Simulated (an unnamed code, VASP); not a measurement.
# Zr2SbH: VASP beside the unnamed code

```
Zr Sb H
1.0
     3.99928    0.00000    0.00000
    -1.99964    3.46348    0.00000
     0.00000    0.00000    6.19888
Zr Sb H
2 1 1
Direct
  0.00000 0.00000 0.75000
  0.00000 0.00000 0.25000
  0.66667 0.33333 0.50000
  0.33333 0.66667 0.00000
```

Alike in both runs: task relaxation of cell and atoms; functional PBE; k mesh 6 × 6 × 4; occupations gaussian, width 0.1 eV; no spin polarisation.

```csv
,VASP,unnamed code
version,VASP 6.6.1,unnamed code
potentials or method,"VASP PAW PBE potentials, release 64 (Zr_sv, Sb, H)","scalar-relativistic, plane waves, PAW"
plane-wave cutoff (eV),600,420
valence electrons in the cell,30,40
```

The unnamed code gave:

- gap on the k mesh at the Fermi level, each at its own relaxed structure (eV): none
- relaxed volume (Å³/atom): 17.71
- relaxed length of the cell vector where the two differ most in proportion (Å): 3.258

Task: Which values does VASP return?

Result: gap on the k mesh at the Fermi level, each at its own relaxed structure (eV): none; relaxed volume (Å³/atom): 17.76; relaxed length of the cell vector where the two differ most in proportion (Å): 3.262.

A gap of «none» marks a metal or a gap that the smearing closes. VASP's potentials hold 30 valence electrons a cell and the unnamed code's 40, so a difference there can come from the potentials and not from the codes.

Neither program's run includes spin-orbit coupling. Noted on VASP's run: the volume moved by over 15 %.

Run times:

- unnamed code: 52 s of wall time on 1 thread of an Arm Neoverse V2, started by `dft run input.yaml --threads 1 --pin off --max-ram 2048MiB --backend cpu --events-out ev --progress --plain --runs-dir out`.

Each time is that of a single run on a host shared with other jobs, which can slow it. The unnamed code's time covers its whole relaxation, of 13 steps. The unnamed code was a development build.
